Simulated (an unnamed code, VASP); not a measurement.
**One calculation of Al5Cu3, two programs**

File INCAR:

```
SYSTEM = Al5Cu3
PREC     = Accurate       ! precision mode
ENCUT    = 600            ! plane-wave cutoff, eV
EDIFF    = 1E-6           ! SCF threshold, eV
ISMEAR   = 0              ! smearing method
SIGMA    = 0.1            ! smearing width, eV
LREAL    = .FALSE.        ! projectors in reciprocal space
LASPH    = .TRUE.         ! aspherical terms in the spheres
NELM     = 60             ! most SCF steps
ALGO     = Fast           ! electronic algorithm
ISIF     = 3              ! what is computed and relaxed
LWAVE    = .FALSE.        ! write WAVECAR
LCHARG   = .FALSE.        ! write CHGCAR
GGA      = PE             ! functional
IBRION   = 2              ! ionic algorithm
NSW      = 100            ! ionic steps
EDIFFG   = -0.01          ! ionic threshold
```

KPOINTS

```
regular mesh
0
G
  12 12 2
  0 0 0
```

File POSCAR:

```
Al5Cu3
1.0
    2.7752841689      0.0000000000      0.0000000000
    0.0000000000      2.7752841689      0.0000000000
    0.0000000000      0.0000000000     14.8714399169
Al Cu
5 3
Direct
    0.0000000000      0.0000000000      0.8525582991
    0.0000000000      0.0000000000      0.1474417009
    0.0000000000      0.0000000000      0.3815381845
    0.0000000000      0.0000000000      0.6184618155
    0.5000000000      0.5000000000      0.0000000000
    0.5000000000      0.5000000000      0.2639071793
    0.5000000000      0.5000000000      0.5000000000
    0.5000000000      0.5000000000      0.7360928207
```

Input for the unnamed code:

```yaml
crystal:
  lattice:
    - [2.7752841689, 0.0, 0.0]
    - [0.0, 2.7752841689, 0.0]
    - [0.0, 0.0, 14.8714399169]
  atoms:
    - { symbol: Al, position: [0.0, 0.0, 0.8525582991] }
    - { symbol: Al, position: [0.0, 0.0, 0.1474417009] }
    - { symbol: Al, position: [0.0, 0.0, 0.3815381845] }
    - { symbol: Al, position: [0.0, 0.0, 0.6184618155] }
    - { symbol: Al, position: [0.5, 0.5, 0.0] }
    - { symbol: Cu, position: [0.5, 0.5, 0.2639071793] }
    - { symbol: Cu, position: [0.5, 0.5, 0.5] }
    - { symbol: Cu, position: [0.5, 0.5, 0.7360928207] }
basis:
  ecutwfc: 420
kpoints:
  mp_grid: { grid: [12, 12, 2] }
hamiltonian:
  xc: pbe
scf:
  occupations: { method: gaussian, width: 0.1 }
output:
  forces: true
  stress: true
  eigenvalues: true
relax:
  adjacent_minimum: "off"
  f_tol: 0.01
  max_steps: 80
  cell: { stress_tol: 0.05 }
```

Change from the starting cell: species swapped into the Zn5Pd3 type (P4/mmm, No. 123).

Alike in both runs: task relaxation of cell and atoms; functional PBE; k mesh 12 × 12 × 2; occupations gaussian, width 0.1 eV; no spin polarisation.

|  | VASP | unnamed code |
| --- | --- | --- |
| version | VASP 6.6.1 | unnamed code |
| potentials or method | VASP PAW PBE potentials, release 64 (Al, Cu) | scalar-relativistic, plane waves, PAW |
| plane-wave cutoff (eV) | 600 | 420 |
| valence electrons in the cell | 48 | 72 |

|  | VASP | unnamed code | unnamed code less VASP |
| --- | --- | --- | --- |
| gap on the k mesh at the Fermi level, each at its own relaxed structure (eV) | none | none | - |
| relaxed volume (Å³/atom) | 14.30 | 14.27 | -0.028 |
| relaxed length of the cell vector where the two differ most in proportion (Å) | 14.441 | 14.416 | -0.0251 |

A gap of «none» marks a metal or a gap that the smearing closes. VASP's potentials hold 48 valence electrons a cell and the unnamed code's 72, so a difference there can come from the potentials and not from the codes.

Cost of the runs:

- unnamed code: 122 s of wall time on 1 thread of an Arm Neoverse V2, started by `dft run input.yaml --threads 1 --pin off --max-ram 2560MiB --backend cpu --events-out ev --progress --plain --runs-dir out`.

Each time is that of a single run on a shared host, so it is rough. The unnamed code's time covers its whole relaxation, of 7 steps. The unnamed code was a development build.
